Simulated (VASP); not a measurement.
# CdH2O2 (I4/mmm) in VASP: notebook, part 2 of 2

VASP 6.6.1.

## Step 3: Relaxation of cell and atoms, PBE

This run uses another cell than the first one, of 9.88 Å³/atom, 1.336 times its volume.

Input file INCAR:

```
PREC = Accurate
ENCUT = 600
EDIFF = 1E-6
ISMEAR = 0
SIGMA = 0.1
LREAL = False
LASPH = True
NELM = 60
ALGO = Normal
ISIF = 3
LWAVE = False
LCHARG = False
GGA = PE
IBRION = 2
NSW = 90
EDIFFG = -0.04
```

Input file KPOINTS:

```
regular mesh
0
Gamma
  8 8 8
```

Input file POSCAR:

```
CdH2O2
1.0
   -1.6759309478      1.6759309478      4.3972445661
    1.6759309478     -1.6759309478      4.3972445661
    1.6759309478      1.6759309478     -4.3972445661
Cd H O
1 2 2
Direct
    0.0000000000      0.0000000000      0.0000000000
    0.2500000000      0.7500000000      0.5000000000
    0.7500000000      0.2500000000      0.5000000000
    0.6260000000      0.6260000000      0.0000000000
    0.3740000000      0.3740000000      0.0000000000
```

Potentials or basis: VASP PAW PBE potentials, release 64 (Cd, H, O).

Launch:

```
cat potpaw_PBE.64/Cd/POTCAR potpaw_PBE.64/H/POTCAR potpaw_PBE.64/O/POTCAR > POTCAR
mpirun -np 1 vasp_std > vasp.out
```

OUTCAR:

```text
PREC = Accurate
   ENCUT = 600
   EDIFF = 1E-6
   ISMEAR = 0
   LREAL = False
   LASPH = True
   NELM = 60
   ISIF = 3
   GGA = PE
   IBRION = 2
   NSW = 90
   EDIFFG = -0.04

 ion  position               nearest neighbor table
   1  0.000  0.000  0.000-   4 2.62   4 2.62   5 2.62   4 2.62   5 2.62   5 2.62   4 2.62   5 2.62

   2  0.250  0.750  0.500-
   3  0.750  0.250  0.500-
   4  0.626  0.626  0.000-   1 2.62   1 2.62   1 2.62   1 2.62
   5  0.374  0.374  0.000-   1 2.62   1 2.62   1 2.62   1 2.62

  LATTYP: Found a body centered tetragonal cell.
 ALAT       =     3.3518618956
 C/A-ratio  =     2.6237623763

  Lattice vectors:

 A1 = (  -1.6759309478,   1.6759309478,   4.3972445661)
 A2 = (   1.6759309478,  -1.6759309478,   4.3972445661)
 A3 = (   1.6759309478,   1.6759309478,  -4.3972445661)

Analysis of symmetry for initial positions (statically):
=====================================================================
 Subroutine PRICEL returns:
 Original cell was already a primitive cell.

 Routine SETGRP: Setting up the symmetry group for a
 body centered tetragonal supercell.

 Subroutine GETGRP returns: Found 16 space group operations
 (whereof 16 operations were pure point group operations)
 out of a pool of 16 trial point group operations.

The static configuration has the point symmetry D_4h.

Analysis of symmetry for dynamics (positions and initial velocities):
=====================================================================
 Subroutine PRICEL returns:
 Original cell was already a primitive cell.

 Routine SETGRP: Setting up the symmetry group for a
 body centered tetragonal supercell.

 Subroutine GETGRP returns: Found 16 space group operations
 (whereof 16 operations were pure point group operations)
 out of a pool of 16 trial point group operations.

The dynamic configuration has the point symmetry D_4h.

[... 126 lines left out ...]
  Fermi-wavevector in a.u.,A,eV,Ry     =   1.321747  2.497740 23.769583  1.747015
  Thomas-Fermi vector in A             =   2.451478
   LORBIT       =      0    0 simple, 1 ext, 2 COOP (PROOUT), +10 PAW based schemes
   GGA     = PE    functional components
   LHFCALC =     F    Hartree Fock is set to
   AEXX    =    0.0000 exact exchange contribution
   IVDW    =     0    specifies the selected vdW correction
   LEPSILON=     F    determine dielectric tensor
   LRPA    =     F    only Hartree local field effects (RPA)
 conjugate gradient relaxation of ions
 non-spin polarized calculation
 Gauss-broadening in eV      SIGMA  =   0.10
  energy-cutoff  :      600.00
  volume of cell :       49.40
 maximum number of plane-waves:      1672
   NGX = 19   NGY = 19   NGZ = 19

--------------------------------------- Ionic step        1  -------------------------------------------

 number of electron      26.0000003 magnetization

 Free energy of the ion-electron system (eV)
  ---------------------------------------------------
  ext. energy  EPLUGINS =         0.00000000
  ---------------------------------------------------
  free energy    TOTEN  =       -15.15766050 eV

  energy without entropy =      -15.15535744  energy(sigma->0) =      -15.15650897

------------------------ aborting loop because EDIFF is reached ----------------------------------------

  FORCE on cell =-STRESS in cart. coord.  units (eV):
  Direction    XX          YY          ZZ          XY          YZ          ZX
  --------------------------------------------------------------------------------------
  -------------------------------------------------------------------------------------
  Total       -8.3857638     -8.3857638      0.3101669      0.0000000      0.0000000      0.0000000
  in kB     -271.9570718   -271.9570718     10.0589619      0.0000000      0.0000000      0.0000000
  external PRESSURE =    -177.9517272 kB  Pullay stress =       0.0000000 kB
[... 104 lines left out ...]
--------------------------------------- Ionic step        4  -------------------------------------------

 number of electron      26.0000002 magnetization

 E-fermi :   3.3728     XC(G=0): -12.3569

 val. band max:        3.2278922627   @ k =  -0.2500   0.1250  -0.0000
 cond. band min:       3.3949208178   @ k =   0.0000   0.0000   0.0000
 fundamental gap:      0.1670285551
 Fermi energy:         3.3728082553

 k-point     1 :       0.0000    0.0000    0.0000
  band No.  band energies     occupation
      1     -16.0517      2.00000
      2     -13.1752      2.00000
      3      -5.5996      2.00000
      4      -5.2698      2.00000
      5      -3.8646      2.00000
      6      -3.8646      2.00000
[... 665 lines left out ...]
--------------------------------------- Ionic step        9  -------------------------------------------

 number of electron      26.0000000 magnetization

 Free energy of the ion-electron system (eV)
  ---------------------------------------------------
  ext. energy  EPLUGINS =         0.00000000
  ---------------------------------------------------
  free energy    TOTEN  =       -17.85148380 eV

  energy without entropy =      -17.85093417  energy(sigma->0) =      -17.85120899

 E-fermi :   2.7769     XC(G=0): -12.0298

 val. band max:        2.7141567904   @ k =   0.5000   0.5000   0.5000
 cond. band min:       3.2415397179   @ k =  -0.1250  -0.1250   0.1250
 fundamental gap:      0.5273829275
 Fermi energy:         2.7769036359

 k-point     1 :       0.0000    0.0000    0.0000
  band No.  band energies     occupation
      1     -16.1528      2.00000
      2     -13.6386      2.00000
      3      -5.9784      2.00000
      4      -5.9127      2.00000
      5      -4.4070      2.00000
      6      -4.4070      2.00000
[... 503 lines left out ...]
  FREE ENERGIE OF THE ION-ELECTRON SYSTEM (eV)
  ---------------------------------------------------
  free  energy   TOTEN  =       -17.8514838034 eV

  energy  without entropy=      -17.8509341683  energy(sigma->0) =      -17.85120899

 reached required accuracy - stopping structural energy minimisation
```

It used 770 s of CPU time on 1 thread of AMD EPYC 7R13 Processor (Zen 3), with other jobs on the host.

What came out:

```
Free energy                            : -17.8515 eV
Relaxed volume                         : 7.46 Å³/atom
Relaxed cell                           : a = 5.090 Å, b = 5.090 Å, c = 5.090 Å, α = 147.82°, β = 147.82°, γ = 46.15°
Space group after relaxing (to 0.05 Å) : I4/mmm (No. 139)
Energy gained by relaxing              : 538.8 meV/atom
Ionic steps                            : 9
Pressure after relaxing                : -0.3 GPa
Largest force after relaxing           : 0.014 eV/Å
Band gap on the k mesh                 : zero (band 13 reaches 2.71 eV, above the bottom of band 14 at 2.50 eV)
```

Forces in eV/Å, atoms in the order of the input:
```
Cd   0.000  0.000  0.000
H    0.000  0.000  0.000
H    0.000  0.000  0.000
O    0.000  0.000 -0.014
O    0.000  0.000  0.014
```

Step by step:
```tsv
step	energy change (eV)	largest force (eV/Å)	pressure (GPa)	volume (Å³)
1	0.0000	2.8061	-17.80	49.40
2	-1.8585	1.9344	-12.17	41.86
3	-2.5608	0.8075	2.52	36.67
4	-2.5828	0.3474	9.81	35.17
5	-2.5876	0.4735	7.80	35.55
6	-2.6821	0.1946	-0.01	37.19
7	-2.6825	0.2443	-0.63	37.33
8	-2.6924	0.0918	-0.44	37.30
9	-2.6938	0.0138	-0.32	37.28
```

Final structure:
```
Cd H O
1.0
    -1.41066    1.41066    4.68297
     1.41066   -1.41066    4.68297
     1.41066    1.41066   -4.68297
Cd H O
1 2 2
Cartesian
  0.0000 0.0000 0.0000
  1.4107 0.0000 2.3415
  0.0000 1.4107 2.3415
  0.0000 0.0000 6.1651
  0.0000 0.0000 3.2008
```

Caveat: the volume moved by over 15 % at a fixed basis, so the end points are rough.
